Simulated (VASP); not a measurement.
Set up this calculation in VASP 6.6.1, as the native input.

- Task: single point
- Functional: PBEsol
- Potentials or basis: VASP PAW PBE potentials, release 64 (Mg, Ge_d, Sn_d)
- Cutoff: 520 eV
- k mesh: 6 × 6 × 2
- Occupations: gaussian, width 0.03 eV
- Spin: no spin polarisation
- Dipole correction: no
- Further INCAR settings: ALGO = Normal; EDIFF = 1e-06; NBANDS = 69

The structure of Mg4SnGe (an interface model) lies in POSCAR:

```
Mg4SnGe
1.0
    4.7696909417      0.0000000000      0.0000000000
   -2.3848454709      4.1306735237      0.0000000000
    0.0000000000      0.0000000000     22.4830930957
Mg Ge Sn
12 3 3
Direct
    0.0000000000      0.0000000000      0.0029277735
    0.3333333333      0.6666666667      0.0786860613
    0.6666666667      0.3333333333      0.1609934489
    0.0000000000      0.0000000000      0.2375106525
    0.3333333333      0.6666666667      0.3198180401
    0.6666666667      0.3333333333      0.3955763279
    0.0000000000      0.0000000000      0.4803023019
    0.3333333333      0.6666666667      0.5685759219
    0.6666666667      0.3333333333      0.6552935363
    0.0000000000      0.0000000000      0.7432105651
    0.3333333333      0.6666666667      0.8299281795
    0.6666666667      0.3333333333      0.9182017995
    0.6666666667      0.3333333333      0.0395005295
    0.3333333333      0.6666666667      0.1992520507
    0.0000000000      0.0000000000      0.3590035719
    0.6666666667      0.3333333333      0.5256080822
    0.3333333333      0.6666666667      0.6992520507
    0.0000000000      0.0000000000      0.8728960192
```

These files were run (other wordings do the same):

INCAR

```
SYSTEM = Mg4SnGe
PREC = Accurate ; ENCUT = 520
EDIFF = 1E-6 ; ISMEAR = 0
SIGMA = 0.03 ; LREAL = .FALSE.
LASPH = .TRUE. ; NELM = 120
ALGO = Normal ; ISIF = 2
LWAVE = .FALSE. ; LCHARG = .FALSE.
GGA = PS ; NBANDS = 69
GGA_COMPAT = .FALSE.
```

KPOINTS

```
regular mesh
0
G
  6 6 2
  0 0 0
```

Potentials or basis: VASP PAW PBE potentials, release 64 (Mg, Ge_d, Sn_d).

Run with:

```sh
$ cat potpaw_PBE.64/Mg/POTCAR potpaw_PBE.64/Ge_d/POTCAR potpaw_PBE.64/Sn_d/POTCAR > POTCAR
$ mpirun -np 1 vasp_std > vasp.out
```

Results of the run:

```
Pressure               : -2.0 GPa
Largest force          : 0.009 eV/Å
Band gap on the k mesh : zero (bands 54 and 55 overlap by 0.20 eV)
```

Caveat: the PAW data sets were made with another functional, which shifts forces and pressure a little; spin-orbit coupling is left out, which moves the levels of the heavy elements.

Run time: 13 min on 1 thread of Intel Xeon 8481C (shared host), peak memory 0.73 GiB.
